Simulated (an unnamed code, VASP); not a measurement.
**Al16Ru15: VASP beside the unnamed code**

```
Al Ru
1.0
     0.00000    6.00688    6.00688
     6.00688    0.00000    6.00688
     6.00688    6.00688    0.00000
Al Ru
16 15
Cartesian
  -0.0765 -0.0862 0.0463
  2.8172 2.8081 3.0071
  3.0870 3.0773 0.0435
  6.2023 6.1930 3.0071
  2.9969 0.0042 3.0071
  5.9301 3.0769 5.9689
  6.2000 2.8049 3.0071
  9.0937 5.9201 6.0515
  0.0140 2.9869 3.0071
  3.0868 5.9201 5.9696
  2.8155 6.1893 3.0071
  5.9301 9.0838 6.0523
  3.0870 3.0774 5.9708
  6.0217 6.0118 9.0140
  5.9304 5.9206 5.9679
  9.0029 8.9928 9.0140
  1.5065 1.4963 1.3670
  4.5123 4.5008 3.0070
  7.5133 7.5032 4.6472
  4.5080 1.5152 4.4760
  7.5318 4.4984 7.5450
  7.4922 4.4984 4.4748
  10.5149 7.4823 7.5460
  1.5249 4.4984 4.4762
  4.5080 7.5220 7.5451
  4.5080 7.4823 4.4751
  7.4922 10.5053 7.5463
  4.5093 4.4992 7.5210
  7.5127 7.5022 10.6545
  7.5127 7.5022 7.3735
  10.5162 10.5061 10.5071
```

Alike in both runs: task single point; functional PBEsol; k mesh 2 × 2 × 2; occupations methfessel-paxton of order 1, width 0.1 eV; no spin polarisation.

|  | VASP | unnamed code |
| --- | --- | --- |
| version | VASP 6.6.1 | unnamed code |
| potentials or method | VASP PAW PBE potentials, release 64 (Al, Ru_pv) | plane-wave PAW DFT |
| plane-wave cutoff (eV) | 520 | 420 |
| valence electrons in the cell | 258 | 288 |

|  | VASP | unnamed code | unnamed code less VASP |
| --- | --- | --- | --- |
| rms of the force components (eV/Å) | 0.030 | 0.029 | -0.0016 |

VASP's potentials were made for PBE, not for PBEsol, and the unnamed code warns of the same on its side. VASP's potentials hold 258 valence electrons a cell and the unnamed code's 288, so a difference there can come from the potentials and not from the codes. The unnamed code's warnings: near symmetry operation missed by atoms.

The k mesh is coarse, so the values compare programs but aren't converged.

How long it took:

- unnamed code: 4.1 s of wall time on 8 threads of an Intel Xeon Platinum 8488C (Sapphire Rapids), started by `dft run input.yaml --threads 8 --pin off --max-ram 18841MiB --backend cpu --events-out ev --progress --plain --runs-dir out`.

Each run was timed once on a shared host, so it is rough. A time includes anything else that the run computed. The unnamed code was a development build.
